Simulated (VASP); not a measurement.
Input of a VASP 6.6.1 run:

INCAR

```
SYSTEM = Mg3Zn13O16
ALGO     = Normal         ! electronic algorithm
EDIFF    = 1E-7           ! SCF threshold, eV
EDIFFG   = -0.03          ! ionic threshold
ENCUT    = 700            ! plane-wave cutoff, eV
GGA      = PS             ! functional
GGA_COMPAT= .False.      
IBRION   = 2              ! ionic algorithm
ISIF     = 8              ! what is computed and relaxed
ISMEAR   = -1             ! smearing method
ISYM     = -1           
LASPH    = .True.         ! aspherical terms in the spheres
LCHARG   = .False.        ! write CHGCAR
LREAL    = Auto         
LWAVE    = .False.        ! write WAVECAR
NELM     = 120            ! most SCF steps
NELMIN   = 4            
NSW      = 100            ! ionic steps
PREC     = Accurate       ! precision mode
SIGMA    = 0.05           ! smearing width, eV
```

Contents of KPOINTS:

```
explicit points
1
Reciprocal
  0.25000000   0.25000000   0.25000000 1
```

File POSCAR:

```
Mg3Zn13O16
1.0
    8.5109680000      0.0000000000      0.0000000000
    0.0000000000      8.5109680000      0.0000000000
    0.0000000000      0.0000000000      8.5109680000
O Mg Zn
32 6 26
Direct
    0.2504990000      0.9956040000      0.0040790000
    0.2465060000      0.9989290000      0.5017960000
    0.2482620000      0.4963640000      0.0028010000
    0.2475660000      0.5030370000      0.5022770000
    0.7469850000      0.9980620000      0.0030620000
    0.7488720000      0.9992840000      0.5018370000
    0.7464910000      0.4971000000      0.0016300000
    0.7487680000      0.4949310000      0.4978180000
    0.9944840000      0.2495450000      0.9952750000
    0.0008310000      0.2495100000      0.4986120000
    0.0018420000      0.7487010000      0.9958320000
    0.9993190000      0.7481460000      0.4990100000
    0.5023670000      0.2472010000      0.0009970000
    0.5001280000      0.2488700000      0.5051950000
    0.4976780000      0.7534440000      0.0036560000
    0.5071110000      0.7498050000      0.4994610000
    0.0044350000      0.0008920000      0.2475670000
    0.9994280000      0.9986000000      0.7444310000
    0.0033190000      0.5038940000      0.2507690000
    0.0023910000      0.4976940000      0.7470610000
    0.5029960000      0.9946050000      0.2468350000
    0.4951700000      0.9943880000      0.7519900000
    0.4992910000      0.4998670000      0.2506480000
    0.5013240000      0.5009350000      0.7480560000
    0.2470270000      0.2454320000      0.2474490000
    0.2490970000      0.2473760000      0.7528870000
    0.2519850000      0.7490200000      0.2529740000
    0.2485150000      0.7525890000      0.7518780000
    0.7521800000      0.2522260000      0.2531850000
    0.7511020000      0.2502510000      0.7518910000
    0.7503270000      0.7502820000      0.2501760000
    0.7521020000      0.7505610000      0.7470630000
    0.0037440000      0.0038870000      0.9938100000
    0.5037770000      0.4988700000      0.9997050000
    0.2491100000      0.7497870000      0.5008830000
    0.9996720000      0.2506100000      0.7486090000
    0.0021490000      0.7467510000      0.2484170000
    0.5002850000      0.2545600000      0.7479840000
    0.9950050000      0.9966920000      0.4986420000
    0.9978650000      0.4942770000      0.9989440000
    0.9973820000      0.4978180000      0.5007550000
    0.4975210000      0.0017890000      0.0011100000
    0.4963630000      0.0023430000      0.4985880000
    0.5023250000      0.4982640000      0.5035650000
    0.2464710000      0.2468290000      0.9969050000
    0.2543170000      0.2495350000      0.4978650000
    0.2487900000      0.7505820000      0.0011480000
    0.7516410000      0.2490840000      0.9974370000
    0.7554940000      0.2490480000      0.4982470000
    0.7525400000      0.7528140000      0.9977680000
    0.7483610000      0.7491310000      0.5031850000
    0.2493590000      0.9984660000      0.2451460000
    0.2513580000      0.9993940000      0.7523560000
    0.2462890000      0.5035140000      0.2514450000
    0.2447970000      0.4990630000      0.7499270000
    0.7487370000      0.0011600000      0.2512610000
    0.7520970000      0.9971470000      0.7502100000
    0.7524230000      0.5006460000      0.2513680000
    0.7477380000      0.5023210000      0.7501680000
    0.0020170000      0.2462820000      0.2532850000
    0.0016070000      0.7476480000      0.7482160000
    0.4973280000      0.2490710000      0.2450210000
    0.4988030000      0.7522850000      0.2485430000
    0.5012780000      0.7504620000      0.7519740000
```

Potentials or basis: VASP PAW PBE potentials, release 64 (O, Mg, Zn).

Launch:

```bash
$ cat potpaw_PBE.64/O/POTCAR potpaw_PBE.64/Mg/POTCAR potpaw_PBE.64/Zn/POTCAR > POTCAR
$ mpirun -np 1 vasp_std > vasp.out
```

(1) Estimate the relaxed cell.

(2) What does it give for the space group after relaxing (to 0.1 Å)?

Results:

(1) a = 8.522 Å, b = 8.522 Å, c = 8.522 Å, α = 90.00°, β = 90.00°, γ = 90.00°.

(2) P1 (No. 1).

Time and hardware: the PBEsol cell relaxation behind this (64 atoms in its input) took 63 min on one MPI rank of Intel Xeon 6975P-C (Granite Rapids). The host was shared with other jobs, which can slow a run.
